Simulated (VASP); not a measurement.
# CaHF (P4/nmm) in VASP: notebook

CaHF is run at these levels: r2SCAN; tasks: single point, relaxation of cell and atoms.

Everything below comes from runs of VASP 6.6.1. Logs are shortened: lines on timing, memory, paths and dates and some standing lists are left out, and cuts for length are marked.

## (1) The cell of the first run

It takes space group P4/nmm (No. 129, tetragonal). The conventional cell has a = 3.430 Å, b = 3.430 Å, c = 5.917 Å, α = 90.00°, β = 90.00°, γ = 90.00°. F (site symmetry 4mm) has 5 Ca at 2.34 to 2.54 Å and 4 H at 2.77 Å and 4 F at 2.89 Å within 3.1 Å. Within 2.9 Å of H (site symmetry -4m2) lie 4 Ca at 2.22 Å and 4 H at 2.43 Å and 4 F at 2.77 Å. Ca (site symmetry 4mm) has 4 H at 2.22 Å and 5 F at 2.34 to 2.54 Å within 2.9 Å.

## (2) Single point, r2SCAN

POSCAR reads:

```
CaHF
1.0
    3.4295571746      0.0000000000      0.0000000000
    0.0000000000      3.4295571746      0.0000000000
    0.0000000000      0.0000000000      5.9174800906
F H Ca
2 2 2
Direct
    0.2500000000      0.2500000000      0.6324751343
    0.7500000000      0.7500000000      0.3675248657
    0.7500000000      0.2500000000      0.0000000000
    0.2500000000      0.7500000000      0.0000000000
    0.2500000000      0.2500000000      0.2370740111
    0.7500000000      0.7500000000      0.7629259889
```

INCAR.step1 reads:

```
SYSTEM = CaHF
  PREC = Accurate
  ENCUT = 660
  ISMEAR = 1
  SIGMA = 0.1398
  LREAL = .FALSE.
  LASPH = .TRUE.
  NELM = 120
  NBANDS = 27
  GGA = PE
  ALGO = Normal
  EDIFF = 1E-5
  LWAVE = .TRUE.
  LCHARG = .FALSE.
  GGA_COMPAT = .FALSE.
```

INCAR.step2 reads:

```
SYSTEM = CaHF
  PREC = Accurate
  ENCUT = 660
  EDIFF = 1E-6
  ISMEAR = 1
  SIGMA = 0.1398
  LREAL = .FALSE.
  LASPH = .TRUE.
  NELM = 120
  ALGO = Normal
  ISIF = 2
  LWAVE = .FALSE.
  LCHARG = .FALSE.
  METAGGA = R2SCAN
  LMIXTAU = .TRUE.
  NBANDS = 27
  ISTART = 1
  GGA_COMPAT = .FALSE.
```

KPOINTS reads:

```
regular mesh
0
G
  7 7 4
  0 0 0
```

Potentials or basis: VASP PAW PBE potentials, release 64 (F, H, Ca_sv).

Launch:

```
$ cat potpaw_PBE.64/F/POTCAR potpaw_PBE.64/H/POTCAR potpaw_PBE.64/Ca_sv/POTCAR > POTCAR
$ cp INCAR.step1 INCAR
$ mpirun -np 1 vasp_std > vasp.out
$ cp INCAR.step2 INCAR
$ mpirun -np 1 vasp_std > vasp.out
```

OUTCAR:

```text
SYSTEM = CaHF
   PREC = Accurate
   ENCUT = 660
   EDIFF = 1E-6
   ISMEAR = 1
   LREAL = .FALSE.
   LASPH = .TRUE.
   NELM = 120
   ISIF = 2
   METAGGA = R2SCAN
   ISTART = 1

 ion  position               nearest neighbor table
   1  0.250  0.250  0.632-   5 2.34
   2  0.750  0.750  0.368-   6 2.34
   3  0.750  0.250  0.000-
   4  0.250  0.750  0.000-
   5  0.250  0.250  0.237-   1 2.34
   6  0.750  0.750  0.763-   2 2.34

  LATTYP: Found a simple tetragonal cell.
 ALAT       =     3.4295571746
 C/A-ratio  =     1.7254356144

  Lattice vectors:

 A1 = (   3.4295571746,   0.0000000000,   0.0000000000)
 A2 = (   0.0000000000,   3.4295571746,   0.0000000000)
 A3 = (   0.0000000000,   0.0000000000,   5.9174800906)

Analysis of symmetry for initial positions (statically):
=====================================================================
 Subroutine PRICEL returns:
 Original cell was already a primitive cell.

 Routine SETGRP: Setting up the symmetry group for a
 simple tetragonal supercell.

 Subroutine GETGRP returns: Found 16 space group operations
 (whereof  4 operations were pure point group operations)
 out of a pool of 16 trial point group operations.

The static configuration has the point symmetry C_2h.
 The point group associated with its full space group is D_4h.

Analysis of symmetry for dynamics (positions and initial velocities):
=====================================================================
 Subroutine PRICEL returns:
 Original cell was already a primitive cell.

 Routine SETGRP: Setting up the symmetry group for a
 simple tetragonal supercell.

 Subroutine GETGRP returns: Found 16 space group operations
 (whereof  4 operations were pure point group operations)
 out of a pool of 16 trial point group operations.

The dynamic configuration has the point symmetry C_2h.
 The point group associated with its full space group is D_4h.

 Subroutine INISYM returns: Found 16 space group operations
 (whereof  4 operations are pure point group operations),
 and found     1 'primitive' translations

----------------------------------------------------------------------------------------

                                     Primitive cell

  volume of cell :      69.6006

  direct lattice vectors                    reciprocal lattice vectors
     3.429557175  0.000000000  0.000000000     0.291582834  0.000000000  0.000000000
     0.000000000  3.429557175  0.000000000     0.000000000  0.291582834  0.000000000
     0.000000000  0.000000000  5.917480091     0.000000000  0.000000000  0.168990852

  length of vectors
     3.429557175  3.429557175  5.917480091     0.291582834  0.291582834  0.168990852

  position of ions in fractional coordinates (direct lattice)
     0.250000000  0.250000000  0.632475134
     0.750000000  0.750000000  0.367524866
     0.750000000  0.250000000  0.000000000
     0.250000000  0.750000000  0.000000000
     0.250000000  0.250000000  0.237074011
     0.750000000  0.750000000  0.762925989

  ion indices of the primitive-cell ions
   primitive index   ion index
                 1           1
                 2           2
                 3           3
                 4           4
                 5           5
                 6           6

----------------------------------------------------------------------------------------

 KPOINTS: regular mesh

Automatic generation of k-mesh.
 Grid dimensions read from file:
 generate k-points for:    7    7    4

 Generating k-lattice:

  Cartesian coordinates                     Fractional coordinates (reciprocal lattice)
     0.041654691  0.000000000  0.000000000     0.142857143  0.000000000  0.000000000
     0.000000000  0.041654691  0.000000000     0.000000000  0.142857143  0.000000000
     0.000000000  0.000000000  0.042247713     0.000000000  0.000000000  0.250000000

  Length of vectors
     0.041654691  0.041654691  0.042247713

  Shift w.r.t. Gamma in fractional coordinates (k-lattice)
     0.000000000  0.000000000  0.000000000

 Subroutine IBZKPT returns following result:
 ===========================================

 Found     30 irreducible k-points:

 Following reciprocal coordinates:
            Coordinates               Weight
  0.000000  0.000000  0.000000      1.000000
  0.142857  0.000000  0.000000      4.000000
  0.285714  0.000000  0.000000      4.000000
  0.428571  0.000000  0.000000      4.000000
  0.142857  0.142857  0.000000      4.000000
  0.285714  0.142857  0.000000      8.000000
[... 16 lines left out ...]
  0.285714  0.000000  0.500000      4.000000
  0.428571  0.000000  0.500000      4.000000
 [... further k-points ...]
   k-points           NKPTS =     30   k-points in BZ     NKDIM =     30   number of bands    NBANDS=     27
   number of dos      NEDOS =    301   number of ions     NIONS =      6
   total plane-waves  NPLWV =  45000
   dimension x,y,z NGX =    30 NGY =   30 NGZ =   50
   dimension x,y,z NGXF=    60 NGYF=   60 NGZF=  100
   ions per type =               2   2   2
   NGX,Y,Z   is equivalent  to a cutoff of  14.54, 14.54, 14.05 a.u.
   NGXF,Y,Z  is equivalent  to a cutoff of  29.08, 29.08, 28.09 a.u.
 SYSTEM =  CaHF
   PREC   = accura    normal or accurate (medium, high low for compatibility)
   ISTART =      1    job   : 0-new  1-cont  2-samecut
   ICHARG =      0    charge: 1-file 2-atom 10-const
   ISPIN  =      1    spin polarized calculation?
   LNONCOLLINEAR =      F non collinear calculations
   LSORBIT =      F    spin-orbit coupling
   LASPH  =      T    aspherical Exc in radial PAW
   ENCUT  =  660.0 eV  48.51 Ry    6.96 a.u.   7.18  7.18 12.40*2*pi/ulx,y,z
   NELM   =    120;   NELMIN=  2; NELMDL=  0     # of ELM steps
   EDIFF  = 0.1E-05   stopping-criterion for ELM
   LREAL  =      F    real-space projection
   EDIFFG = 0.1E-04   stopping-criterion for IOM
   NSW    =      0    number of steps for IOM
   IBRION =     -1    ionic relax: 0-MD 1-quasi-New 2-CG
   NFREE  =      0    steps in history (QN), initial steepest desc. (CG)
   ISIF   =      2    stress and relaxation
   ISYM   =      2    0-nonsym 1-usesym 2-fastsym
   POTIM  = 0.5000    time-step for ionic-motion
   TEBEG  =    0.0;   TEEND  =   0.0 temperature during run
   PSTRESS=    0.0 pullay stress
   NELECT =      36.0000    total number of electrons
   NUPDOWN=      -1.0000    fix difference up-down
   EMIN   =  10.00;   EMAX   =-10.00  energy-range for DOS
   EFERMI =   0.00;   METHOD = LEGACY
   ISMEAR =     1;   SIGMA  =   0.14  broadening in eV -4-tet -1-fermi 0-gaus
   EFERMI_NEDOS =   21; number of points for ismear=-14 and -15
   IALGO  =     38    algorithm
   IMIX   =      4    mixing-type and parameters
     AMIX     =   0.40;   BMIX     =  1.00
     AMIX_MAG =   1.60;   BMIX_MAG =  1.00
  volume/ion in A,a.u.               =      11.60        78.28
  Fermi-wavevector in a.u.,A,eV,Ry     =   1.314129  2.483344 23.496381  1.726935
  Thomas-Fermi vector in A             =   2.444404
   LORBIT       =      0    0 simple, 1 ext, 2 COOP (PROOUT), +10 PAW based schemes
   METAGGA = R2SCAN    functional components
   LHFCALC =     F    Hartree Fock is set to
   AEXX    =    0.0000 exact exchange contribution
   IVDW    =     0    specifies the selected vdW correction
   LEPSILON=     F    determine dielectric tensor
   LRPA    =     F    only Hartree local field effects (RPA)
 non-spin polarized calculation
 Methfessel and Paxton  Order N= 1 SIGMA  =   0.14
  energy-cutoff  :      660.00
  volume of cell :       69.60
 maximum number of plane-waves:      2698
 NGX is ok and might be reduce to    30

 number of electron      35.9999994 magnetization

 Free energy of the ion-electron system (eV)
  ---------------------------------------------------
  ext. energy  EPLUGINS =         0.00000000
  ---------------------------------------------------
  free energy    TOTEN  =       -41.50175305 eV

  energy without entropy =      -41.50250721  energy(sigma->0) =      -41.50200444

 E-fermi :   2.2200     XC(G=0): -10.3868

 val. band max:        2.1681327959   @ k =   0.0000   0.0000   0.5000
 cond. band min:       5.8756516542   @ k =   0.0000   0.0000   0.5000
 fundamental gap:      3.7075188584
 Fermi energy:         2.2199983847

 k-point     1 :       0.0000    0.0000    0.0000
  band No.  band energies     occupation
      1     -38.6539      2.00000
      2     -38.6156      2.00000
      3     -22.8322      2.00000
      4     -22.3699      2.00000
      5     -18.7236      2.00000
      6     -18.7236      2.00000
[... 19 lines left out ...]
     26       9.8723      0.00000
     27       9.9300      0.00000

 k-point     2 :       0.1429    0.0000    0.0000
  band No.  band energies     occupation
      1     -38.6465      2.00000
      2     -38.6120      2.00000
      3     -22.8222      2.00000
      4     -22.4097      2.00000
      5     -18.8129      2.00000
      6     -18.7442      2.00000
[... 19 lines left out ...]
     26       9.8314      0.00000
     27       9.9608      0.00000

 k-point     3 :       0.2857    0.0000    0.0000
  band No.  band energies     occupation
      1     -38.6288      2.00000
      2     -38.6049      2.00000
      3     -22.7901      2.00000
      4     -22.5110      2.00000
      5     -18.8995      2.00000
      6     -18.8008      2.00000
[... 19 lines left out ...]
     26       9.6721      0.00000
     27      10.0558      0.00000

 k-point     4 :       0.4286    0.0000    0.0000
  band No.  band energies     occupation
      1     -38.6112      2.00000
      2     -38.6026      2.00000
      3     -22.7282      2.00000
      4     -22.6305      2.00000
      5     -18.9173      2.00000
      6     -18.8717      2.00000
[... 19 lines left out ...]
     26       9.9816      0.00000
     27      10.2354      0.00000
[... 516 lines left out ...]
      4     -22.4139      2.00000
      5     -18.8129      2.00000
      6     -18.7336      2.00000
[... 19 lines left out ...]
     26       9.7014      0.00000
     27       9.7821      0.00000

 k-point    23 :       0.2857    0.0000    0.5000
  band No.  band energies     occupation
      1     -38.6186      2.00000
      2     -38.6150      2.00000
      3     -22.7999      2.00000
      4     -22.5174      2.00000
      5     -18.7872      2.00000
      6     -18.7678      2.00000
[... 19 lines left out ...]
     26       9.7039      0.00000
     27       9.9209      0.00000

 k-point    24 :       0.4286    0.0000    0.5000
  band No.  band energies     occupation
      1     -38.6075      2.00000
      2     -38.6062      2.00000
      3     -22.7389      2.00000
      4     -22.6396      2.00000
      5     -18.8017      2.00000
      6     -18.7731      2.00000
[... 19 lines left out ...]
     26       9.8037      0.00000
     27      10.0461      0.00000

 [... further k-points ...]

------------------------ aborting loop because EDIFF is reached ----------------------------------------

  FORCE on cell =-STRESS in cart. coord.  units (eV):
  Direction    XX          YY          ZZ          XY          YZ          ZX
  --------------------------------------------------------------------------------------
  -------------------------------------------------------------------------------------
  Total        0.1102244      0.1102244      0.2543085      0.0000000     -0.0000000      0.0000000
  in kB        2.5373207      2.5373207      5.8540793      0.0000000     -0.0000000      0.0000000
  external PRESSURE =       3.6429069 kB  Pullay stress =       0.0000000 kB

 VOLUME and BASIS-vectors are now :
 -----------------------------------------------------------------------------
  energy-cutoff  :      660.00
  volume of cell :       69.60
      direct lattice vectors                 reciprocal lattice vectors
     3.429557175  0.000000000  0.000000000     0.291582834  0.000000000  0.000000000
     0.000000000  3.429557175  0.000000000     0.000000000  0.291582834  0.000000000
     0.000000000  0.000000000  5.917480091     0.000000000  0.000000000  0.168990852

 POSITION                                       TOTAL-FORCE (eV/Angst)
 -----------------------------------------------------------------------------------
      0.85739      0.85739      3.74266        -0.000000      0.000000      0.020199
      2.57217      2.57217      2.17482         0.000000     -0.000000     -0.020199
      2.57217      0.85739      0.00000         0.000000     -0.000000      0.000000
      0.85739      2.57217      0.00000         0.000000     -0.000000      0.000000
      0.85739      0.85739      1.40288        -0.000000     -0.000000     -0.002770
      2.57217      2.57217      4.51460         0.000000     -0.000000      0.002770
 -----------------------------------------------------------------------------------
    total drift:                               -0.000000      0.000000      0.000000

  FREE ENERGIE OF THE ION-ELECTRON SYSTEM (eV)
  ---------------------------------------------------
  free  energy   TOTEN  =       -41.5017530475 eV

  energy  without entropy=      -41.5025072136  energy(sigma->0) =      -41.50200444
```

Run time: 2.4 min. Hardware: 1 thread of Intel Xeon 6975P-C (Granite Rapids), shared host; peak memory 0.25 GiB.

What came out:

| Quantity | Value |
| --- | --- |
| Free energy | -41.5018 eV |
| Pressure | 0.4 GPa |
| Largest force | 0.020 eV/Å |
| Band gap on the k mesh | 3.71 eV |

Forces on the atoms (eV/Å):
```
F    0.000  0.000  0.020
F    0.000  0.000 -0.020
H    0.000  0.000  0.000
H    0.000  0.000  0.000
Ca   0.000  0.000 -0.003
Ca   0.000  0.000  0.003
```

Caveat: the PAW data sets were made with another functional, which shifts forces and pressure a little.

(Continued in part 2 of 2.)
